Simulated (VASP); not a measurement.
# HfHCl3 in VASP: notebook

The runs below take HfHCl3 through single point, with PBE.

All numbers are computed with VASP 6.6.1; they aren't measurements. Logs are shortened: lines on timing, memory, paths and dates and some standing lists are left out, and cuts for length are marked.

### Step 1. The cell of the first run

Symmetry: Pc, No. 7, monoclinic system. Conventional cell: a = 6.940 Å, b = 7.741 Å, c = 6.089 Å, α = 90.00°, β = 107.98°, γ = 90.00°. Hf (site symmetry 1) has 2 H at 1.94 to 2.01 Å and 4 Cl at 2.32 to 2.57 Å within 2.6 Å. Within 2.7 Å of H (site symmetry 1) lie 2 Hf at 1.94 to 2.01 Å and 1 Cl at 2.66 Å. Cl (site symmetry 1) has 1 Hf at 2.32 Å and 2 H at 2.85 to 2.96 Å within 3.1 Å. Within 3.2 Å of Cl (site symmetry 1) lie 1 Hf at 2.32 Å and 1 H at 3.12 Å. Within 3.4 Å of Cl (site symmetry 1) lie 2 Hf at 2.52 to 2.57 Å and 2 H at 2.66 to 2.96 Å and 1 Cl at 3.36 Å.

### Step 2. Single point, PBE

Contents of INCAR:

```
PREC = Accurate
ENCUT = 520
EDIFF = 1E-6
ISMEAR = 0
SIGMA = 0.15
LREAL = F
LASPH = T
NELM = 60
ALGO = Normal
ISIF = 2
LWAVE = F
LCHARG = T
GGA = PE
LELF = T
LVHAR = T
NBANDS = 43
```

Contents of KPOINTS:

```
regular mesh
0
Gamma
  2 2 3
```

Contents of POSCAR:

```
HfHCl3
1.0
    6.9392927408      0.0000000000      0.0930672656
    0.0000000000      7.7408906866      0.0000000000
   -1.9576536830      0.0000000000      5.7661098128
Hf H Cl
2 2 6
Direct
   -0.0152680046      0.8806469120      0.7529998896
   -0.0152680046      0.1193530880      0.2529998896
    0.0742932952      0.9308839379      0.0805701156
    0.0742932952      0.0691160621      0.5805701156
    0.3090740249      0.7795386966      0.7973708313
    0.8113450210      0.6320432435      0.7939513141
    0.7705556635      0.8752838424      0.3251078495
    0.3090740249      0.2204613034      0.2973708313
    0.8113450210      0.3679567565      0.2939513141
    0.7705556635      0.1247161576      0.8251078495
```

Potentials or basis: VASP PAW PBE potentials, release 64 (Hf_pv, H, Cl).

Launch:

```sh
cat potpaw_PBE.64/Hf_pv/POTCAR potpaw_PBE.64/H/POTCAR potpaw_PBE.64/Cl/POTCAR > POTCAR
mpirun -np 1 vasp_std > vasp.out
```

OUTCAR:

```text
PREC = Accurate
   ENCUT = 520
   EDIFF = 1E-6
   ISMEAR = 0
   LREAL = F
   LASPH = T
   NELM = 60
   ISIF = 2
   GGA = PE

 ion  position               nearest neighbor table
   1  0.985  0.881  0.753-   3 1.94   4 2.01   5 2.32   6 2.32  10 2.52   7 2.57   2 3.56   2 3.56

   2  0.985  0.119  0.253-   4 1.94   3 2.01   8 2.32   9 2.32   7 2.52  10 2.57   1 3.56   1 3.56

   3  0.074  0.931  0.081-   1 1.94   2 2.01
   4  0.074  0.069  0.581-   2 1.94   1 2.01
   5  0.309  0.780  0.797-   1 2.32
   6  0.811  0.632  0.794-   1 2.32
   7  0.771  0.875  0.325-   2 2.52   1 2.57
   8  0.309  0.220  0.297-   2 2.32
   9  0.811  0.368  0.294-   2 2.32
  10  0.771  0.125  0.825-   1 2.52   2 2.57

  LATTYP: Found a simple monoclinic cell.
 ALAT       =     6.0893702725
 B/A-ratio  =     1.2712136625
 C/A-ratio  =     1.1396772563
 COS(beta)  =    -0.3087596171

  Lattice vectors:

 A1 = (  -1.9576536830,   0.0000000000,   5.7661098128)
 A2 = (   0.0000000000,  -7.7408906866,   0.0000000000)
 A3 = (   6.9392927408,   0.0000000000,   0.0930672656)

Analysis of symmetry for initial positions (statically):
=====================================================================
 Subroutine PRICEL returns:
 Original cell was already a primitive cell.

 Routine SETGRP: Setting up the symmetry group for a
 simple monoclinic supercell.

 Subroutine GETGRP returns: Found  2 space group operations
 (whereof  1 operations were pure point group operations)
 out of a pool of  4 trial point group operations.

The static configuration has the point symmetry C_1 .
 The point group associated with its full space group is C_1h.

Analysis of symmetry for dynamics (positions and initial velocities):
=====================================================================
 Subroutine PRICEL returns:
 Original cell was already a primitive cell.

 Routine SETGRP: Setting up the symmetry group for a
 simple monoclinic supercell.

 Subroutine GETGRP returns: Found  2 space group operations
 (whereof  1 operations were pure point group operations)
 out of a pool of  4 trial point group operations.

The dynamic configuration has the point symmetry C_1 .
 The point group associated with its full space group is C_1h.

 Subroutine INISYM returns: Found  2 space group operations
 (whereof  1 operations are pure point group operations),
 and found     1 'primitive' translations

----------------------------------------------------------------------------------------

                                     Primitive cell

  volume of cell :     311.1445

  direct lattice vectors                    reciprocal lattice vectors
     6.939292741  0.000000000  0.093067266     0.143453705  0.000000000  0.048704011
     0.000000000  7.740890687  0.000000000     0.000000000  0.129184100  0.000000000
    -1.957653683  0.000000000  5.766109813    -0.002315399  0.000000000  0.172641050

  length of vectors
     6.939916805  7.740890687  6.089370273     0.151496026  0.129184100  0.172656576

  position of ions in fractional coordinates (direct lattice)
     0.984731995  0.880646912  0.752999890
     0.984731995  0.119353088  0.252999890
     0.074293295  0.930883938  0.080570116
     0.074293295  0.069116062  0.580570116
     0.309074025  0.779538697  0.797370831
     0.811345021  0.632043243  0.793951314
     0.770555663  0.875283842  0.325107850
     0.309074025  0.220461303  0.297370831
     0.811345021  0.367956756  0.293951314
     0.770555663  0.124716158  0.825107849

  ion indices of the primitive-cell ions
   primitive index   ion index
                 1           1
                 2           2
                 3           3
                 4           4
                 5           5
                 6           6
                 7           7
                 8           8
                 9           9
                10          10

----------------------------------------------------------------------------------------

 KPOINTS: regular mesh

Automatic generation of k-mesh.
 Grid dimensions read from file:
 generate k-points for:    2    2    3

 Generating k-lattice:

  Cartesian coordinates                     Fractional coordinates (reciprocal lattice)
     0.071726852  0.000000000  0.024352005     0.500000000  0.000000000 -0.000000000
     0.000000000  0.064592050  0.000000000     0.000000000  0.500000000  0.000000000
    -0.000771800  0.000000000  0.057547017     0.000000000  0.000000000  0.333333333

  Length of vectors
     0.075748013  0.064592050  0.057552192

  Shift w.r.t. Gamma in fractional coordinates (k-lattice)
     0.000000000  0.000000000  0.000000000

 Subroutine IBZKPT returns following result:
 ===========================================

 Found      8 irreducible k-points:

 Following reciprocal coordinates:
            Coordinates               Weight
  0.000000  0.000000  0.000000      1.000000
  0.500000  0.000000 -0.000000      1.000000
  0.000000  0.500000  0.000000      1.000000
  0.500000  0.500000 -0.000000      1.000000
  0.000000  0.000000  0.333333      2.000000
  0.500000  0.000000  0.333333      2.000000
  0.000000  0.500000  0.333333      2.000000
  0.500000  0.500000  0.333333      2.000000
   k-points           NKPTS =      8   k-points in BZ     NKDIM =      8   number of bands    NBANDS=     43
   number of dos      NEDOS =    301   number of ions     NIONS =     10
   total plane-waves  NPLWV = 155520
   dimension x,y,z NGX =    54 NGY =   60 NGZ =   48
   dimension x,y,z NGXF=   108 NGYF=  120 NGZF=   96
   ions per type =               2   2   6
   NGX,Y,Z   is equivalent  to a cutoff of  12.94, 12.89, 13.10 a.u.
   NGXF,Y,Z  is equivalent  to a cutoff of  25.87, 25.77, 26.21 a.u.
 SYSTEM =  unknown system
   PREC   = accura    normal or accurate (medium, high low for compatibility)
   ISTART =      0    job   : 0-new  1-cont  2-samecut
   ICHARG =      2    charge: 1-file 2-atom 10-const
   ISPIN  =      1    spin polarized calculation?
   LNONCOLLINEAR =      F non collinear calculations
   LSORBIT =      F    spin-orbit coupling
   LASPH  =      T    aspherical Exc in radial PAW
   ENCUT  =  520.0 eV  38.22 Ry    6.18 a.u.  12.90 14.39 11.32*2*pi/ulx,y,z
   NELM   =     60;   NELMIN=  2; NELMDL= -5     # of ELM steps
   EDIFF  = 0.1E-05   stopping-criterion for ELM
   LREAL  =      F    real-space projection
   EDIFFG = 0.1E-04   stopping-criterion for IOM
   NSW    =      0    number of steps for IOM
   IBRION =     -1    ionic relax: 0-MD 1-quasi-New 2-CG
   NFREE  =      0    steps in history (QN), initial steepest desc. (CG)
   ISIF   =      2    stress and relaxation
   ISYM   =      2    0-nonsym 1-usesym 2-fastsym
   POTIM  = 0.5000    time-step for ionic-motion
   TEBEG  =    0.0;   TEEND  =   0.0 temperature during run
   PSTRESS=    0.0 pullay stress
   NELECT =      64.0000    total number of electrons
   NUPDOWN=      -1.0000    fix difference up-down
   EMIN   =  10.00;   EMAX   =-10.00  energy-range for DOS
   EFERMI =   0.00;   METHOD = LEGACY
   ISMEAR =     0;   SIGMA  =   0.15  broadening in eV -4-tet -1-fermi 0-gaus
   EFERMI_NEDOS =   21; number of points for ismear=-14 and -15
   IALGO  =     38    algorithm
   IMIX   =      4    mixing-type and parameters
     AMIX     =   0.40;   BMIX     =  1.00
     AMIX_MAG =   1.60;   BMIX_MAG =  1.00
  volume/ion in A,a.u.               =      31.11       209.97
  Fermi-wavevector in a.u.,A,eV,Ry     =   0.966379  1.826191 12.706322  0.933888
  Thomas-Fermi vector in A             =   2.096175
   LORBIT       =      0    0 simple, 1 ext, 2 COOP (PROOUT), +10 PAW based schemes
   GGA     = PE    functional components
   LHFCALC =     F    Hartree Fock is set to
   AEXX    =    0.0000 exact exchange contribution
   IVDW    =     0    specifies the selected vdW correction
   LEPSILON=     F    determine dielectric tensor
   LRPA    =     F    only Hartree local field effects (RPA)
 non-spin polarized calculation
 Gauss-broadening in eV      SIGMA  =   0.15
  energy-cutoff  :      520.00
  volume of cell :      311.14
 maximum number of plane-waves:      8419
 NGX is ok and might be reduce to    54
   NGX = 25   NGY = 29   NGZ = 23

 number of electron      63.9999997 magnetization

 Free energy of the ion-electron system (eV)
  ---------------------------------------------------
  ext. energy  EPLUGINS =         0.00000000
  ---------------------------------------------------
  free energy    TOTEN  =       -51.47722169 eV

  energy without entropy =      -51.47722169  energy(sigma->0) =      -51.47722169

 E-fermi :  -1.7180     XC(G=0):  -6.8407

 val. band max:       -2.4071261454   @ k =   0.0000   0.0000   0.0000
 cond. band min:       1.3634982906   @ k =   0.0000   0.0000   0.0000
 fundamental gap:      3.7706244359
 Fermi energy:        -1.7180340452

 k-point     1 :       0.0000    0.0000    0.0000
  band No.  band energies     occupation
      1     -32.0327      2.00000
      2     -32.0196      2.00000
      3     -31.9906      2.00000
      4     -31.9737      2.00000
      5     -31.9492      2.00000
      6     -31.8792      2.00000
[... 35 lines left out ...]
     42       5.2565      0.00000
     43       5.3007      0.00000

 k-point     2 :       0.5000    0.0000   -0.0000
  band No.  band energies     occupation
      1     -32.0327      2.00000
      2     -32.0196      2.00000
      3     -31.9907      2.00000
      4     -31.9737      2.00000
      5     -31.9492      2.00000
      6     -31.8792      2.00000
[... 268 lines left out ...]
 k-point     8 :       0.5000    0.5000    0.3333
  band No.  band energies     occupation
      1     -32.0319      2.00000
      2     -32.0244      2.00000
      3     -31.9879      2.00000
      4     -31.9798      2.00000
      5     -31.9275      2.00000
      6     -31.8937      2.00000
[... 35 lines left out ...]
     42       4.8554      0.00000
     43       5.8237      0.00000

------------------------ aborting loop because EDIFF is reached ----------------------------------------

  FORCE on cell =-STRESS in cart. coord.  units (eV):
  Direction    XX          YY          ZZ          XY          YZ          ZX
  --------------------------------------------------------------------------------------
  -------------------------------------------------------------------------------------
  Total        0.2213791      0.0106227      0.0506081      0.0000000      0.0000000      0.1523198
  in kB        1.1399484      0.0546993      0.2605966      0.0000000      0.0000000      0.7843411
  external PRESSURE =       0.4850814 kB  Pullay stress =       0.0000000 kB

 VOLUME and BASIS-vectors are now :
 -----------------------------------------------------------------------------
  energy-cutoff  :      520.00
  volume of cell :      311.14
      direct lattice vectors                 reciprocal lattice vectors
     6.939292741  0.000000000  0.093067266     0.143453705  0.000000000  0.048704011
     0.000000000  7.740890687  0.000000000     0.000000000  0.129184100  0.000000000
    -1.957653683  0.000000000  5.766109813    -0.002315399  0.000000000  0.172641050

 POSITION                                       TOTAL-FORCE (eV/Angst)
 -----------------------------------------------------------------------------------
      5.35923      6.81699      4.43353        -0.054951     -0.039453      0.002584
      6.33806      0.92390      1.55047        -0.054951      0.039453      0.002584
      0.35781      7.20587      0.47149         0.027122     -0.028569     -0.010982
     -0.62101      0.53502      3.35455         0.027122      0.028569     -0.010982
      0.58378      6.03432      4.62649        -0.081227      0.028877     -0.002445
      4.07588      4.89258      4.65352         0.063114      0.096055     -0.006943
      4.71066      6.77548      1.94632         0.045942      0.031349      0.017786
      1.56261      1.70657      1.74344        -0.081227     -0.028877     -0.002445
      5.05471      2.84831      1.77047         0.063114     -0.096055     -0.006943
      3.73184      0.96541      4.82938         0.045942     -0.031349      0.017786
 -----------------------------------------------------------------------------------
    total drift:                                0.000528     -0.000000      0.000179

  FREE ENERGIE OF THE ION-ELECTRON SYSTEM (eV)
  ---------------------------------------------------
  free  energy   TOTEN  =       -51.4772216933 eV

  energy  without entropy=      -51.4772216932  energy(sigma->0) =      -51.47722169
```

Run time: 2.5 min. Hardware: 1 thread of Intel Xeon Platinum 8259CL at 2.50GHz (Skylake/Cascade Lake), shared host; peak memory 0.44 GiB.

Results:

```
Free energy            : -51.4772 eV
Pressure               : 0.0 GPa
Largest force          : 0.115 eV/Å
Band gap on the k mesh : 3.77 eV
```

Forces in eV/Å, atoms in the order of the input:
```
Hf  -0.055 -0.039  0.003
Hf  -0.055  0.039  0.003
H    0.027 -0.029 -0.011
H    0.027  0.029 -0.011
Cl  -0.081  0.029 -0.002
Cl   0.063  0.096 -0.007
Cl   0.046  0.031  0.018
Cl  -0.081 -0.029 -0.002
Cl   0.063 -0.096 -0.007
Cl   0.046 -0.031  0.018
```

Caveat: the k points lie up to 0.48 Å⁻¹ apart; spin-orbit coupling is left out, which moves the levels of the heavy elements; this functional lacks dispersion, which binds layers or chains, so the pressure and a relaxed spacing across them are unreliable. A k mesh can miss the band edges.

### Step 3. Single point, PBE

This run uses another cell than the first one, of 35.61 Å³/atom.

Contents of INCAR:

```
PREC = Accurate ; ENCUT = 520
EDIFF = 1E-6 ; ISMEAR = 0
SIGMA = 0.1 ; LREAL = False
LASPH = True ; NELM = 80
ALGO = Normal ; ISIF = 2
LWAVE = False ; LCHARG = False
GGA = PE ; NBANDS = 43
```

Contents of KPOINTS:

```
regular mesh
0
Gamma
  2 2 2
```

Contents of POSCAR:

```
HfHCl3
1.0
   -1.8994532841      0.0000000000      5.7987063178
    7.3896612766      0.0000000000      0.1228686270
    0.0000000000      8.2644617781      0.0000000000
Hf H Cl
2 2 6
Direct
    0.7524596069      0.9844973874      0.8885910805
    0.2524596069      0.9844973874      0.1114089195
    0.0782228240      0.0681180076      0.9344794515
    0.5782228240      0.0681180076      0.0655205485
    0.7974276906      0.2902717378      0.7967343405
    0.7953105572      0.8215487185      0.6555240093
    0.3265793214      0.7855641487      0.8815857537
    0.2974276906      0.2902717378      0.2032656595
    0.2953105572      0.8215487185      0.3444759907
    0.8265793214      0.7855641487      0.1184142463
```

Potentials or basis: VASP PAW PBE potentials, release 64 (Hf_pv, H, Cl).

Launch:

```sh
cat potpaw_PBE.64/Hf_pv/POTCAR potpaw_PBE.64/H/POTCAR potpaw_PBE.64/Cl/POTCAR > POTCAR
mpirun -np 1 vasp_std > vasp.out
```

Wall time 4.2 min (1 thread of Intel Xeon Platinum 8259CL at 2.50GHz (Skylake/Cascade Lake), shared host); peak memory 0.44 GiB.

The run converged. Its results:

| Item | Value |
| --- | --- |
| Free energy | -51.5258 eV |
| Pressure | -0.3 GPa |
| Largest force | 0.105 eV/Å |
| Band gap on the k mesh | 3.83 eV |

Forces on the atoms (eV/Å):
```
Hf  -0.001 -0.050  0.004
Hf  -0.001  0.050  0.004
H   -0.006  0.008 -0.015
H   -0.006 -0.008 -0.015
Cl  -0.098  0.035 -0.015
Cl   0.056  0.084 -0.015
Cl   0.049  0.047  0.041
Cl  -0.098 -0.035 -0.015
Cl   0.056 -0.084 -0.015
Cl   0.049 -0.047  0.041
```

Stress tensor (GPa, compression positive):
```
-0.33  0.00 -0.01
 0.00 -0.28  0.00
-0.01  0.00 -0.22
```

Levels at points of the mesh, in eV from the valence-band top:
```
           k point  band 29  band 30  band 31  band 32  band 33  band 34  band 35  band 36
(0.00, 0.00, 0.00)    -0.53    -0.37    -0.22     0.00     3.83     4.36     4.43     4.70
(0.50, 0.00, 0.00)    -0.50    -0.50    -0.12    -0.12     3.85     3.85     4.67     4.67
(0.00, 0.50, 0.00)    -0.53    -0.37    -0.25    -0.02     3.87     4.40     4.41     4.67
(0.50, 0.50, 0.00)    -0.49    -0.49    -0.12    -0.12     3.84     3.84     4.69     4.69
(0.00, 0.00, 0.50)    -0.50    -0.47    -0.24     0.00     3.91     4.36     4.44     4.62
(0.50, 0.00, 0.50)    -0.55    -0.55    -0.13    -0.13     3.87     3.87     4.67     4.67
(0.00, 0.50, 0.50)    -0.50    -0.46    -0.26    -0.06     3.95     4.40     4.42     4.62
(0.50, 0.50, 0.50)    -0.57    -0.57    -0.13    -0.13     3.86     3.86     4.70     4.70
```

Caveat: the k points lie up to 0.54 Å⁻¹ apart; spin-orbit coupling is left out, which moves the levels of the heavy elements; this functional lacks dispersion, which binds layers or chains, so the pressure and a relaxed spacing across them are unreliable.

(Part 1 of 2 ends here.)
